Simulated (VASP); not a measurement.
Here is a VASP 6.6.1 calculation.

INCAR

```
SYSTEM = Bi
ALGO     = Normal         ! electronic algorithm
EDIFF    = 1E-8           ! SCF threshold, eV
ENCUT    = 520            ! plane-wave cutoff, eV
GGA      = PE             ! functional
ISIF     = 2              ! what is computed and relaxed
ISMEAR   = -1             ! smearing method
LASPH    = .True.         ! aspherical terms in the spheres
LCHARG   = .False.        ! write CHGCAR
LEFG     = .True.       
LREAL    = .False.        ! projectors in reciprocal space
LWAVE    = .False.        ! write WAVECAR
NBANDS   = 14             ! bands
NELM     = 60             ! most SCF steps
PREC     = Accurate       ! precision mode
SIGMA    = 0.05           ! smearing width, eV
```

KPOINTS

```
k-points
0
Gamma
  16 16 16
  0 0 0
```

The input POSCAR:

```
Bi
1.0
    0.0000000000      2.4720203478      2.4720203478
    2.4720203478      0.0000000000      2.4720203478
    2.4720203478      2.4720203478      0.0000000000
Bi
1
Direct
    0.0000000000      0.0000000000      0.0000000000
```

Potentials or basis: VASP PAW PBE potentials, release 64 (Bi_d).

The run is started by

```console
$ cat potpaw_PBE.64/Bi_d/POTCAR > POTCAR
$ mpirun -np 1 vasp_std > vasp.out
```

(1) Estimate the pressure.

## Answers

(1) 2.9 GPa.

Caveat: without QUAD_EFG the Cq values of the log hold for a quadrupole moment of 1 mb, not for the nuclei.

The VASP run behind this took 26 s of wall time on one MPI rank of Intel Xeon 6975P-C (Granite Rapids). The host was shared with other jobs, which can slow a run.
